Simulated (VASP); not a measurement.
# SnSe (P6_3mc) in VASP: single point with PBE

Aim: the single point of SnSe with PBE.

Everything below comes from runs of VASP 6.6.1. Logs are shortened: lines on timing, memory, paths and dates and some standing lists are left out, and cuts for length are marked.

**1. The cell of the first run**

Symmetry: P6_3mc, No. 186, hexagonal system. Conventional cell: a = 5.075 Å, b = 5.075 Å, c = 6.174 Å, α = 90.00°, β = 90.00°, γ = 120.00°. Within 3.7 Å of Sn (site symmetry 3m) lie 5 Se at 2.80 to 3.38 Å. Within 3.7 Å of Se (site symmetry 3m) lie 5 Sn at 2.80 to 3.38 Å.

**2. Single point, PBE**

File INCAR:

```
SYSTEM = SnSe
ALGO = Normal ; EDIFF = 1E-6
ENCUT = 500 ; GGA = PE
GGA_COMPAT = .False. ; ISIF = 2
ISMEAR = 0 ; LASPH = .True.
LCHARG = .False. ; LREAL = .False.
LWAVE = .False. ; NBANDS = 28
NELM = 120 ; PREC = Accurate
SIGMA = 0.01
```

File KPOINTS:

```
k-points
0
Gamma
  6 6 2
  0 0 0
```

File POSCAR:

```
SnSe
1.0
    5.0747781426      0.0000000000      0.0000000000
   -2.5373890713      4.3948867901      0.0000000000
    0.0000000000      0.0000000000      6.1736757435
Sn Se
2 2
Direct
    0.3333333333      0.6666666667     -0.0391356268
    0.6666666667      0.3333333333      0.4608643732
    0.3333333333      0.6666666667      0.4141356268
    0.6666666667      0.3333333333      0.9141356268
```

Potentials or basis: VASP PAW PBE potentials, release 64 (Sn_d, Se).

The run is started by

```
> cat potpaw_PBE.64/Sn_d/POTCAR potpaw_PBE.64/Se/POTCAR > POTCAR
> mpirun -np 1 vasp_std > vasp.out
```

OUTCAR:

```text
SYSTEM = SnSe
   EDIFF = 1E-6
   ENCUT = 500
   GGA = PE
   ISIF = 2
   ISMEAR = 0
   LASPH = .True.
   LREAL = .False.
   NELM = 120
   PREC = Accurate

 ion  position               nearest neighbor table
   1  0.333  0.667  0.961-   3 2.80   4 2.94   4 2.94   4 2.94
   2  0.667  0.333  0.461-   4 2.80   3 2.94   3 2.94   3 2.94
   3  0.333  0.667  0.414-   1 2.80   2 2.94   2 2.94   2 2.94
   4  0.667  0.333  0.914-   2 2.80   1 2.94   1 2.94   1 2.94

  LATTYP: Found a hexagonal cell.
 ALAT       =     5.0747781426
 C/A-ratio  =     1.2165410132

  Lattice vectors:

 A1 = (   5.0747781426,   0.0000000000,   0.0000000000)
 A2 = (  -2.5373890713,   4.3948867901,   0.0000000000)
 A3 = (   0.0000000000,   0.0000000000,   6.1736757435)

Analysis of symmetry for initial positions (statically):
=====================================================================
 Subroutine PRICEL returns:
 Original cell was already a primitive cell.

 Routine SETGRP: Setting up the symmetry group for a
 hexagonal supercell.

 Subroutine GETGRP returns: Found 12 space group operations
 (whereof  6 operations were pure point group operations)
 out of a pool of 24 trial point group operations.

The static configuration has the point symmetry C_3v.
 The point group associated with its full space group is C_6v.

Analysis of symmetry for dynamics (positions and initial velocities):
=====================================================================
 Subroutine PRICEL returns:
 Original cell was already a primitive cell.

 Routine SETGRP: Setting up the symmetry group for a
 hexagonal supercell.

 Subroutine GETGRP returns: Found 12 space group operations
 (whereof  6 operations were pure point group operations)
 out of a pool of 24 trial point group operations.

The dynamic configuration has the point symmetry C_3v.
 The point group associated with its full space group is C_6v.

 Subroutine INISYM returns: Found 12 space group operations
 (whereof  6 operations are pure point group operations),
 and found     1 'primitive' translations

----------------------------------------------------------------------------------------

                                     Primitive cell

  volume of cell :     137.6920

  direct lattice vectors                    reciprocal lattice vectors
     5.074778143  0.000000000  0.000000000     0.197052949  0.113768573  0.000000000
    -2.537389071  4.394886790  0.000000000     0.000000000  0.227537147  0.000000000
     0.000000000  0.000000000  6.173675743     0.000000000  0.000000000  0.161978057

  length of vectors
     5.074778143  5.074778143  6.173675743     0.227537147  0.227537147  0.161978057

  position of ions in fractional coordinates (direct lattice)
     0.333333333  0.666666667  0.960864373
     0.666666667  0.333333333  0.460864373
     0.333333333  0.666666667  0.414135627
     0.666666667  0.333333333  0.914135627

  ion indices of the primitive-cell ions
   primitive index   ion index
                 1           1
                 2           2
                 3           3
                 4           4

----------------------------------------------------------------------------------------

 KPOINTS: k-points

Automatic generation of k-mesh.
 Grid dimensions read from file:
 generate k-points for:    6    6    2

 Generating k-lattice:

  Cartesian coordinates                     Fractional coordinates (reciprocal lattice)
     0.032842158  0.018961429  0.000000000     0.166666667  0.000000000  0.000000000
     0.000000000  0.037922858  0.000000000     0.000000000  0.166666667  0.000000000
     0.000000000  0.000000000  0.080989028     0.000000000  0.000000000  0.500000000

  Length of vectors
     0.037922858  0.037922858  0.080989028

  Shift w.r.t. Gamma in fractional coordinates (k-lattice)
     0.000000000  0.000000000  0.000000000

 Subroutine IBZKPT returns following result:
 ===========================================

 Found     14 irreducible k-points:

 Following reciprocal coordinates:
            Coordinates               Weight
  0.000000  0.000000  0.000000      1.000000
  0.166667  0.000000  0.000000      6.000000
  0.333333  0.000000  0.000000      6.000000
  0.500000  0.000000  0.000000      3.000000
  0.166667  0.166667  0.000000      6.000000
  0.333333  0.166667  0.000000     12.000000
  0.333333  0.333333  0.000000      2.000000
  0.000000  0.000000  0.500000      1.000000
  0.166667  0.000000  0.500000      6.000000
  0.333333  0.000000  0.500000      6.000000
  0.500000  0.000000  0.500000      3.000000
  0.166667  0.166667  0.500000      6.000000
  0.333333  0.166667  0.500000     12.000000
  0.333333  0.333333  0.500000      2.000000
   k-points           NKPTS =     14   k-points in BZ     NKDIM =     14   number of bands    NBANDS=     28
   number of dos      NEDOS =    301   number of ions     NIONS =      4
   total plane-waves  NPLWV =  76800
   dimension x,y,z NGX =    40 NGY =   40 NGZ =   48
   dimension x,y,z NGXF=    80 NGYF=   80 NGZF=   96
   ions per type =               2   2
   NGX,Y,Z   is equivalent  to a cutoff of  13.10, 13.10, 12.93 a.u.
   NGXF,Y,Z  is equivalent  to a cutoff of  26.21, 26.21, 25.85 a.u.
 SYSTEM =  SnSe
   PREC   = accura    normal or accurate (medium, high low for compatibility)
   ISTART =      0    job   : 0-new  1-cont  2-samecut
   ICHARG =      2    charge: 1-file 2-atom 10-const
   ISPIN  =      1    spin polarized calculation?
   LNONCOLLINEAR =      F non collinear calculations
   LSORBIT =      F    spin-orbit coupling
   LASPH  =      T    aspherical Exc in radial PAW
   ENCUT  =  500.0 eV  36.75 Ry    6.06 a.u.   9.25  9.25 11.26*2*pi/ulx,y,z
   NELM   =    120;   NELMIN=  2; NELMDL= -5     # of ELM steps
   EDIFF  = 0.1E-05   stopping-criterion for ELM
   LREAL  =      F    real-space projection
   EDIFFG = 0.1E-04   stopping-criterion for IOM
   NSW    =      0    number of steps for IOM
   IBRION =     -1    ionic relax: 0-MD 1-quasi-New 2-CG
   NFREE  =      0    steps in history (QN), initial steepest desc. (CG)
   ISIF   =      2    stress and relaxation
   ISYM   =      2    0-nonsym 1-usesym 2-fastsym
   POTIM  = 0.5000    time-step for ionic-motion
   TEBEG  =    0.0;   TEEND  =   0.0 temperature during run
   PSTRESS=    0.0 pullay stress
   NELECT =      40.0000    total number of electrons
   NUPDOWN=      -1.0000    fix difference up-down
   EMIN   =  10.00;   EMAX   =-10.00  energy-range for DOS
   EFERMI =   0.00;   METHOD = LEGACY
   ISMEAR =     0;   SIGMA  =   0.01  broadening in eV -4-tet -1-fermi 0-gaus
   EFERMI_NEDOS =   21; number of points for ismear=-14 and -15
   IALGO  =     38    algorithm
   IMIX   =      4    mixing-type and parameters
     AMIX     =   0.40;   BMIX     =  1.00
     AMIX_MAG =   1.60;   BMIX_MAG =  1.00
  volume/ion in A,a.u.               =      34.42       232.30
  Fermi-wavevector in a.u.,A,eV,Ry     =   1.084240  2.048916 15.994679  1.175576
  Thomas-Fermi vector in A             =   2.220325
   LORBIT       =      0    0 simple, 1 ext, 2 COOP (PROOUT), +10 PAW based schemes
   GGA     = PE    functional components
   LHFCALC =     F    Hartree Fock is set to
   AEXX    =    0.0000 exact exchange contribution
   IVDW    =     0    specifies the selected vdW correction
   LEPSILON=     F    determine dielectric tensor
   LRPA    =     F    only Hartree local field effects (RPA)
 non-spin polarized calculation
 Gauss-broadening in eV      SIGMA  =   0.01
  energy-cutoff  :      500.00
  volume of cell :      137.69
 maximum number of plane-waves:      3516
 NGX is ok and might be reduce to    40
   NGX = 19   NGY = 19   NGZ = 23

 number of electron      40.0000006 magnetization

 Free energy of the ion-electron system (eV)
  ---------------------------------------------------
  ext. energy  EPLUGINS =         0.00000000
  ---------------------------------------------------
  free energy    TOTEN  =       -15.68601034 eV

  energy without entropy =      -15.68601034  energy(sigma->0) =      -15.68601034

 E-fermi :   3.8001     XC(G=0):  -8.2617

 val. band max:        3.7186310655   @ k =   0.3333   0.3333   0.5000
 cond. band min:       4.5871047850   @ k =   0.3333   0.3333   0.5000
 fundamental gap:      0.8684737195
 Fermi energy:         3.8000704432

 k-point     1 :       0.0000    0.0000    0.0000
  band No.  band energies     occupation
      1     -18.0153      2.00000
      2     -17.9939      2.00000
      3     -17.9918      2.00000
      4     -17.9918      2.00000
      5     -17.9882      2.00000
      6     -17.9882      2.00000
[... 20 lines left out ...]
     27       9.2290      0.00000
     28       9.2598      0.00000

 k-point     2 :       0.1667    0.0000    0.0000
  band No.  band energies     occupation
      1     -18.0145      2.00000
      2     -17.9961      2.00000
      3     -17.9920      2.00000
      4     -17.9906      2.00000
      5     -17.9880      2.00000
      6     -17.9878      2.00000
[... 20 lines left out ...]
     27       8.9738      0.00000
     28       9.1213      0.00000

 k-point     3 :       0.3333    0.0000    0.0000
  band No.  band energies     occupation
      1     -18.0126      2.00000
      2     -17.9998      2.00000
      3     -17.9927      2.00000
      4     -17.9892      2.00000
      5     -17.9872      2.00000
      6     -17.9867      2.00000
[... 20 lines left out ...]
     27       8.7426      0.00000
     28       9.3384      0.00000

 k-point     4 :       0.5000    0.0000    0.0000
  band No.  band energies     occupation
      1     -18.0111      2.00000
      2     -18.0020      2.00000
      3     -17.9930      2.00000
      4     -17.9885      2.00000
      5     -17.9868      2.00000
      6     -17.9861      2.00000
[... 268 lines left out ...]
     27      10.3686      0.00000
     28      10.3686      0.00000

 k-point    13 :       0.3333    0.1667    0.5000
  band No.  band energies     occupation
      1     -18.0025      2.00000
      2     -18.0025      2.00000
      3     -17.9893      2.00000
      4     -17.9893      2.00000
      5     -17.9885      2.00000
      6     -17.9885      2.00000
[... 20 lines left out ...]
     27       9.6674      0.00000
     28       9.6674      0.00000

 k-point    14 :       0.3333    0.3333    0.5000
  band No.  band energies     occupation
      1     -18.0023      2.00000
      2     -18.0023      2.00000
      3     -17.9891      2.00000
      4     -17.9891      2.00000
      5     -17.9879      2.00000
      6     -17.9879      2.00000
[... 20 lines left out ...]
     27       9.3808      0.00000
     28       9.3808      0.00000

------------------------ aborting loop because EDIFF is reached ----------------------------------------

  FORCE on cell =-STRESS in cart. coord.  units (eV):
  Direction    XX          YY          ZZ          XY          YZ          ZX
  --------------------------------------------------------------------------------------
  -------------------------------------------------------------------------------------
  Total        0.1667988      0.1667988      3.6624394      0.0000000      0.0000000      0.0000000
  in kB        1.9408627      1.9408627     42.6159778      0.0000000      0.0000000      0.0000000
  external PRESSURE =      15.4992344 kB  Pullay stress =       0.0000000 kB

 VOLUME and BASIS-vectors are now :
 -----------------------------------------------------------------------------
  energy-cutoff  :      500.00
  volume of cell :      137.69
      direct lattice vectors                 reciprocal lattice vectors
     5.074778143  0.000000000  0.000000000     0.197052949  0.113768573  0.000000000
    -2.537389071  4.394886790  0.000000000     0.000000000  0.227537147  0.000000000
     0.000000000  0.000000000  6.173675743     0.000000000  0.000000000  0.161978057

 POSITION                                       TOTAL-FORCE (eV/Angst)
 -----------------------------------------------------------------------------------
     -0.00000      2.92992      5.93207         0.000000      0.000000      0.085119
      2.53739      1.46496      2.84523        -0.000000      0.000000      0.085119
     -0.00000      2.92992      2.55674        -0.000000      0.000000     -0.085119
      2.53739      1.46496      5.64358        -0.000000     -0.000000     -0.085119
 -----------------------------------------------------------------------------------
    total drift:                               -0.000000      0.000000      0.000526

  FREE ENERGIE OF THE ION-ELECTRON SYSTEM (eV)
  ---------------------------------------------------
  free  energy   TOTEN  =       -15.6860103420 eV

  energy  without entropy=      -15.6860103420  energy(sigma->0) =      -15.68601034
```

Wall time 50 s (1 thread of AMD EPYC 7R13 (Zen 3), shared host); peak memory 0.23 GiB.

What came out:

```yaml
Free_energy: -15.6860 eV
Pressure: 1.5 GPa
Largest_force: 0.085 eV/Å
Band_gap_on_the_k_mesh: 0.87 eV
```

Forces on the atoms (eV/Å):
```
Sn   0.000  0.000  0.085
Sn   0.000  0.000  0.085
Se   0.000  0.000 -0.085
Se   0.000  0.000 -0.085
```

Levels at points of the mesh, in eV from the valence-band top:
```csv
k point,band 16,band 17,band 18,band 19,band 20,band 21,band 22,band 23,band 24,band 25
"(0.00, 0.00, 0.00)",-3.57,-3.57,-2.31,-2.31,-2.30,1.06,1.06,2.63,2.63,4.13
"(0.50, 0.00, 0.00)",-4.18,-3.43,-2.65,-2.11,-0.77,2.12,2.90,2.96,3.79,4.61
"(0.00, 0.00, 0.50)",-2.99,-2.99,-2.99,-1.65,-1.65,1.53,1.53,1.53,1.53,2.02
"(0.50, 0.00, 0.50)",-3.52,-2.50,-2.50,-0.85,-0.85,1.02,1.02,2.73,2.73,3.63
```

Caveat: the k points lie up to 0.51 Å⁻¹ apart; the structure was generated, so it needn't be the stable form of SnSe; spin-orbit coupling is left out, which moves the levels of the heavy elements.
